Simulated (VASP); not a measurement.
Set up this calculation in VASP 6.6.1, as the native input.

| Item | Value |
| --- | --- |
| Task | electric field gradients |
| Functional | PBE |
| Potentials or basis | VASP PAW PBE potentials, release 64 (Be) |
| Cutoff | 520 eV |
| k mesh | 16 × 16 × 9, shifted |
| Occupations | fermi-dirac, width 0.05 eV |
| Spin | no spin polarisation |
| Dipole correction | no |
| Further INCAR settings | ALGO = Normal; EDIFF = 1e-08; NBANDS = 9; ISYM = 0 |

The structure of Be lies in POSCAR:

```
Be
1.0
    2.2853000000      0.0000000000      0.0000000000
   -1.1426500000      1.9791278553      0.0000000000
    0.0000000000      0.0000000000      3.5842000000
Be
2
Direct
    0.3333333333      0.6666666667      0.2500000000
    0.6666666667      0.3333333333      0.7500000000
```

These files were run (other wordings do the same):

INCAR

```
SYSTEM = Be
  PREC = Accurate
  ENCUT = 520
  EDIFF = 1E-8
  ISMEAR = -1
  SIGMA = 0.05
  LREAL = .False.
  LASPH = .True.
  NELM = 120
  ALGO = Normal
  ISIF = 2
  LWAVE = .False.
  LCHARG = .False.
  GGA = PE
  LEFG = .True.
  ISYM = 0
  NBANDS = 9
  GGA_COMPAT = .False.
```

KPOINTS

```
Automatic mesh
0
Gamma
  16 16 9
  0.5 0.5 0.5
```

Potentials or basis: VASP PAW PBE potentials, release 64 (Be).

The run is started by

```console
$ cat potpaw_PBE.64/Be/POTCAR > POTCAR
$ mpirun -np 1 vasp_std > vasp.out
```

It gave:

| Quantity | Value |
| --- | --- |
| Pressure | -2.7 GPa |
| Band gap on the k mesh | zero (bands 2 and 3 overlap by 1.18 eV) |
| Largest electric field gradient by atom | Be -0.7 V/Å² |

Caveat: without QUAD_EFG the Cq values of the log hold for a quadrupole moment of 1 mb, not for the nuclei.

It took 6.1 min on 1 thread of Intel(R) Xeon(R) Processor (Emerald Rapids), on a shared host, peak memory 0.51 GiB.
